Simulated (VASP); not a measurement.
Wanted: the native input for a VASP 6.6.1 run.

| Quantity | Value |
| --- | --- |
| Task | single point |
| Functional | PBE |
| Potentials or basis | VASP PAW PBE potentials, release 64 (Sc_sv, Al, N) |
| Cutoff | 600 eV |
| k mesh | 12 × 12 × 4 |
| Occupations | gaussian, width 0.02 eV |
| Spin | no spin polarisation |
| Dipole correction | no |
| Further INCAR settings | ALGO = Normal; EDIFF = 1e-06; NBANDS = 20 |

The structure of ScAlN2 lies in POSCAR:

```
ScAlN2
1.0
    3.1760327718      0.0000000000      0.0000000000
   -1.5880163859      2.7505250636      0.0000000000
    0.0000000000      0.0000000000      5.2521092395
Sc Al N
1 1 2
Direct
    0.0000000000      0.0000000000      0.0554627982
    0.3333333333      0.6666666667      0.5850420330
    0.3333333333      0.6666666667      0.2363697824
    0.6666666667      0.3333333333      0.7331253864
```

These files were run (other wordings do the same):

INCAR

```
ALGO = Normal ; EDIFF = 1E-6
ENCUT = 600 ; GGA = PE
GGA_COMPAT = F ; ISIF = 2
ISMEAR = 0 ; LASPH = T
LCHARG = F ; LREAL = F
LWAVE = F ; NBANDS = 20
NELM = 120 ; PREC = Accurate
SIGMA = 0.02
```

KPOINTS

```
k-points
0
Gamma
  12 12 4
```

Potentials or basis: VASP PAW PBE potentials, release 64 (Sc_sv, Al, N).

Launch:

```bash
$ cat potpaw_PBE.64/Sc_sv/POTCAR potpaw_PBE.64/Al/POTCAR potpaw_PBE.64/N/POTCAR > POTCAR
$ mpirun -np 1 vasp_std > vasp.out
```

Results of the run:

```yaml
Pressure: 0.3 GPa
Largest_force: 0.090 eV/Å
Band_gap_on_the_k_mesh: 2.84 eV (least direct gap 3.27 eV)
```

It took 90 s on 1 thread of AMD EPYC (Zen 3), on a shared host, peak memory 0.2 GiB.
